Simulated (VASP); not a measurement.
## PbSe2: single point with PBE-based global hybrid with 15 % exact exchange

Crystal: PbSe2.

```
CELL_PARAMETERS angstrom
0.00000 3.53633 3.53633
3.53633 0.00000 3.53633
3.53633 3.53633 0.00000
ATOMIC_POSITIONS crystal
Pb 0.00000 0.00000 0.00000
Se 0.25000 0.25000 0.25000
Se 0.75000 0.75000 0.75000
```

| Item | Value |
| --- | --- |
| Program | VASP 6.6.1 |
| Task | single point |
| Functional | PBE-based global hybrid with 15 % exact exchange |
| Potentials or basis | VASP PAW PBE potentials, release 64 (Pb_d, Se) |
| Cutoff | 400 eV |
| k mesh | 4 × 4 × 4 |
| Occupations | fermi-dirac, width 0.02 eV |
| Spin | no spin polarisation |

- Pressure: 0.4 GPa
- Band gap on the k mesh: zero (bands 13 and 14 overlap by 1.99 eV)

Levels at points of the mesh, in eV from the Fermi level:
```csv
k point,band 11,band 12,band 13,band 14,band 15,band 16
"(0.00, 0.00, 0.00)",-2.62,-1.27,-1.27,-1.27,3.00,3.00
"(0.50, 0.00, 0.00)",-2.80,-1.84,-1.84,0.73,4.99,4.99
"(0.50, 0.50, 0.00)",-1.62,0.50,0.50,0.98,3.42,6.31
```

Wall time 34 min on 1 thread of Oxide Virtual Turin-like Processor (shared host), peak memory 0.19 GiB.

Caveat: the k points lie up to 0.38 Å⁻¹ apart, too coarse for converged energies and pressures of a metal; the structure was generated, so it needn't be the stable form of PbSe2; the PAW data sets were made with another functional, which shifts forces and pressure a little; spin-orbit coupling is left out, which moves the levels of the heavy elements.
